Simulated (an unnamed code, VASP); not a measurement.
**Pd2PtSe6: VASP beside the unnamed code**

```
Pd Pt Se
1.0
     6.57748    0.00000    0.00000
    -3.28874    5.69626    0.00000
     0.00000    0.00000    5.03194
Pd Pt Se
2 1 6
Direct
  0.66667 0.33333 0.00000
  0.33333 0.66667 0.00000
  0.00000 0.00000 0.00000
  0.00000 0.33093 0.25652
  0.66907 0.66907 0.25652
  0.33093 0.00000 0.25652
  0.33093 0.33093 0.74348
  0.00000 0.66907 0.74348
  0.66907 0.00000 0.74348
```

Alike in both runs: task single point; functional PBE; k mesh 3 × 3 × 4; occupations gaussian, width 0.1 eV; no spin polarisation.

|  | VASP | unnamed code |
| --- | --- | --- |
| version | VASP 6.6.1 | unnamed code |
| potentials or method | VASP PAW PBE potentials, release 64 (Pd, Pt, Se) | scalar-relativistic, plane waves, PAW |
| plane-wave cutoff (eV) | 520 | 420 |
| valence electrons in the cell | 66 | 150 |

|  | VASP | unnamed code | unnamed code less VASP |
| --- | --- | --- | --- |
| gap on the k mesh at the Fermi level (eV) | none | none | - |
| pressure (GPa) | 0.1 | 0.1 | +0.01 |
| traceless stress, the component that is largest in VASP (GPa) | -0.10 | -0.07 | +0.022 |
| rms of the force components (eV/Å) | 0.006 | 0.008 | +0.0024 |

Atom by atom the forces differ by 0.004 eV/Å (rms over components). A gap of «none» marks a metal or a gap that the smearing closes. The functional is the same, so the differences come from potentials, cutoffs and numerics. VASP's potentials hold 66 valence electrons a cell and the unnamed code's 150, so a difference there can come from the potentials and not from the codes.

The k mesh is coarse, so the values compare programs but aren't converged. Spin-orbit coupling is off throughout.

How long it took:

|  | VASP | unnamed code |
| --- | --- | --- |
| wall time | not given | 2.7 s |
| run on | 1 core | 4 threads |
| processor | Intel Xeon 8259CL | Arm Neoverse V2 |
| launch command | `mpirun -np 1 vasp_std > vasp.out` | `dft run input.yaml --threads 4 --pin off --max-ram 8192MiB --backend cpu --events-out ev --progress --plain --runs-dir out` |

Each run was timed once on a host shared with other jobs, which can slow it. A run may also have computed things that aren't shown. The unnamed code was a development build.
